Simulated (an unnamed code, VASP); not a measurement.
# One calculation of TiInP, two programs

```xyz
3
Lattice="4.1446 0.0000 0.0000 -2.0723 3.5894 0.0000 0.0000 0.0000 4.0334" Properties=species:S:1:pos:R:3 pbc="T T T"
Ti    2.0723    1.1965    2.0167
In    0.0000    0.0000    0.0000
P     0.0000    2.3929    2.0167
```

Change from the starting cell: species swapped into the BaAlSi type (P-6m2, No. 187).

Alike in both runs: functional PBE; k mesh 12 × 12 × 10; occupations gaussian, width 0.1 eV; no spin polarisation.

The unnamed code relaxed the structure, and its values are those at the end. VASP's run is a single point on that final structure, the one shown.

```csv
,VASP,unnamed code
version,VASP 6.6.1,unnamed code
potentials or method,"VASP PAW PBE potentials, release 64 (Ti_sv, In_d, P)","scalar-relativistic, plane waves, PAW"
plane-wave cutoff (eV),520,420
valence electrons in the cell,30,30
```

The unnamed code gave:

* gap on the k mesh at the Fermi level (eV): none
* pressure (GPa): 0.0

Q: Which values does VASP return?

A: gap on the k mesh at the Fermi level (eV): none; pressure (GPa): -0.1.

A gap of «none» marks a metal or a gap that the smearing closes.

Run times:

- unnamed code: 110 s of wall time on 1 thread of an Arm Neoverse V2, started by `dft run input.yaml --threads 1 --pin off --max-ram 2048MiB --backend cpu --events-out ev --progress --plain --runs-dir out`.

Each run was timed once on a host shared with other jobs, which can slow it. The unnamed code's time covers its whole relaxation, of 7 steps. The unnamed code was a development build. These times show the scale of the cost.
